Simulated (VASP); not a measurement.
Wanted: the native input for a VASP 6.6.1 run.

```yaml
Task: single point
Functional: HSE06
Potentials_or_basis: VASP PAW PBE potentials, release 64 (Co_sv, Al)
Cutoff: 510 eV
k_mesh: 4 × 4 × 4
Occupations: fermi-dirac, width 0.1 eV
Spin: no spin polarisation
Dipole_correction: no
Grid_for_exact_exchange_PRECFOCK: Normal
Further_INCAR_settings: ALGO = Normal; EDIFF = 1e-06; NBANDS = 17
Share_of_exact_exchange: 0.25
Screening_parameter: 0.2079 1/Å
```

The system is AlCo (CsCl type).

```
Co Al
1.0
     2.80169    0.00000    0.00000
     0.00000    2.80169    0.00000
     0.00000    0.00000    2.80169
Co Al
1 1
Cartesian
  0.0000 0.0000 0.0000
  1.4008 1.4008 1.4008
```

The input as run:

POSCAR

```
AlCo
1.0
    2.8016855816      0.0000000000      0.0000000000
    0.0000000000      2.8016855816      0.0000000000
    0.0000000000      0.0000000000      2.8016855816
Co Al
1 1
Direct
    0.0000000000      0.0000000000      0.0000000000
    0.5000000000      0.5000000000      0.5000000000
```

INCAR.step1

```
PREC = Accurate ; ENCUT = 510
EDIFF = 1E-5 ; ISMEAR = -1
SIGMA = 0.1 ; LREAL = F
LASPH = T ; NELM = 120
ALGO = Normal ; ISIF = 2
LWAVE = T ; NBANDS = 17
GGA = PE ; GGA_COMPAT = F
```

INCAR.step2

```
PREC = Accurate ; ENCUT = 510
EDIFF = 1E-6 ; ISMEAR = -1
SIGMA = 0.1 ; LREAL = F
LASPH = T ; NELM = 120
ALGO = Normal ; ISIF = 2
LWAVE = F ; LCHARG = T
GGA = PE ; LHFCALC = T
HFSCREEN = 0.2079 ; PRECFOCK = Normal
LELF = T ; LVHAR = T
NBANDS = 17 ; ISTART = 1
GGA_COMPAT = F
```

KPOINTS

```
regular mesh
0
Gamma
  4 4 4
```

Potentials or basis: VASP PAW PBE potentials, release 64 (Co_sv, Al).

Launch:

```console
$ cat potpaw_PBE.64/Co_sv/POTCAR potpaw_PBE.64/Al/POTCAR > POTCAR
$ cp INCAR.step1 INCAR
$ mpirun -np 1 vasp_std > vasp.out
$ cp INCAR.step2 INCAR
$ mpirun -np 1 vasp_std > vasp.out
```

It gave:

* Pressure: 2.0 GPa
* Band gap on the k mesh: zero (bands 10 and 11 overlap by 2.54 eV)

Caveat: the k points lie up to 0.56 Å⁻¹ apart, too coarse for converged energies and pressures of a metal; the PAW data sets were made with another functional, which shifts forces and pressure a little; the run has no spin polarisation.

Run time: 99 s on 1 thread of Intel(R) Xeon(R) 6975P-C (Granite Rapids) (shared host), peak memory 0.24 GiB.
